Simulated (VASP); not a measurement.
Wanted: the native input for a VASP 6.6.1 run.

```yaml
Task: single point
Functional: r2SCAN
Dispersion: rVV10
Potentials_or_basis: VASP PAW PBE potentials, release 64 (B, As)
Cutoff: 460 eV
k_mesh: 8 × 8 × 2
Occupations: gaussian, width 0.03 eV
Spin: no spin polarisation
Dipole_correction: no
Further_INCAR_settings: ALGO = Normal; EDIFF = 1e-06; NBANDS = 51
```

The system is BAs.

```
B As
1.0
     3.37516    0.00000    0.00000
    -1.68758    2.92297    0.00000
     0.00000    0.00000   24.80226
B As
9 9
Direct
  0.00000 0.00000 0.00000
  0.33333 0.66667 0.11111
  0.66667 0.33333 0.22222
  0.00000 0.00000 0.33333
  0.33333 0.66667 0.44444
  0.66667 0.33333 0.55556
  0.00000 0.00000 0.66667
  0.33333 0.66667 0.77778
  0.66667 0.33333 0.88889
  0.00000 0.00000 0.08333
  0.33333 0.66667 0.19444
  0.66667 0.33333 0.30556
  0.00000 0.00000 0.41667
  0.33333 0.66667 0.52778
  0.66667 0.33333 0.63889
  0.00000 0.00000 0.75000
  0.33333 0.66667 0.86111
  0.66667 0.33333 0.97222
```

One way to write it, as run:

POSCAR

```
BAs
1.0
    3.3751600289      0.0000000289      0.0000000000
   -1.6875800395      2.9229743124      0.0000000000
    0.0000000000      0.0000000000     24.8022598047
B As
9 9
Direct
    0.0000000000      0.0000000000      0.0000000000
    0.3333333333      0.6666666667      0.1111111111
    0.6666666667      0.3333333333      0.2222222222
    0.0000000000      0.0000000000      0.3333333333
    0.3333333333      0.6666666667      0.4444444444
    0.6666666667      0.3333333333      0.5555555556
    0.0000000000      0.0000000000      0.6666666667
    0.3333333333      0.6666666667      0.7777777778
    0.6666666667      0.3333333333      0.8888888889
    0.0000000000      0.0000000000      0.0833333367
    0.3333333333      0.6666666667      0.1944444478
    0.6666666667      0.3333333333      0.3055555589
    0.0000000000      0.0000000000      0.4166666700
    0.3333333333      0.6666666667      0.5277777811
    0.6666666667      0.3333333333      0.6388888923
    0.0000000000      0.0000000000      0.7500000034
    0.3333333333      0.6666666667      0.8611111145
    0.6666666667      0.3333333333      0.9722222256
```

INCAR.step1

```
SYSTEM = BAs
PREC     = Accurate       ! precision mode
ENCUT    = 460            ! plane-wave cutoff, eV
ISMEAR   = 0              ! smearing method
SIGMA    = 0.03           ! smearing width, eV
LREAL    = .False.        ! projectors in reciprocal space
LASPH    = .True.         ! aspherical terms in the spheres
NELM     = 120            ! most SCF steps
NBANDS   = 51             ! bands
GGA      = PE             ! functional
ALGO     = Normal         ! electronic algorithm
EDIFF    = 1E-5           ! SCF threshold, eV
LWAVE    = .True.         ! write WAVECAR
LCHARG   = .False.        ! write CHGCAR
GGA_COMPAT= .False.
```

INCAR.step2

```
SYSTEM = BAs
PREC     = Accurate       ! precision mode
ENCUT    = 460            ! plane-wave cutoff, eV
EDIFF    = 1E-6           ! SCF threshold, eV
ISMEAR   = 0              ! smearing method
SIGMA    = 0.03           ! smearing width, eV
LREAL    = .False.        ! projectors in reciprocal space
LASPH    = .True.         ! aspherical terms in the spheres
NELM     = 120            ! most SCF steps
ALGO     = Normal         ! electronic algorithm
ISIF     = 2              ! what is computed and relaxed
LWAVE    = .False.        ! write WAVECAR
LCHARG   = .False.        ! write CHGCAR
METAGGA  = R2SCAN         ! meta-GGA
LMIXTAU  = .True.       
LUSE_VDW = .True.       
IVDW_NL  = 2            
BPARAM   = 11.95        
CPARAM   = 0.0093       
NBANDS   = 51             ! bands
ISTART   = 1            
GGA_COMPAT= .False.
```

KPOINTS

```
regular mesh
0
Gamma
  8 8 2
  0 0 0
```

Potentials or basis: VASP PAW PBE potentials, release 64 (B, As).

Command:

```bash
$ cat potpaw_PBE.64/B/POTCAR potpaw_PBE.64/As/POTCAR > POTCAR
$ cp INCAR.step1 INCAR
$ mpirun -np 1 vasp_std > vasp.out
$ cp INCAR.step2 INCAR
$ mpirun -np 1 vasp_std > vasp.out
```

It gave:

The pressure is 0.6 GPa and the band gap on the k mesh is 1.38 eV.

Caveat: the PAW data sets were made with another functional, which shifts forces and pressure a little.

Wall time 24 min on 1 thread of Oxide Virtual Turin-like Processor, on a shared host, peak memory 0.76 GiB.
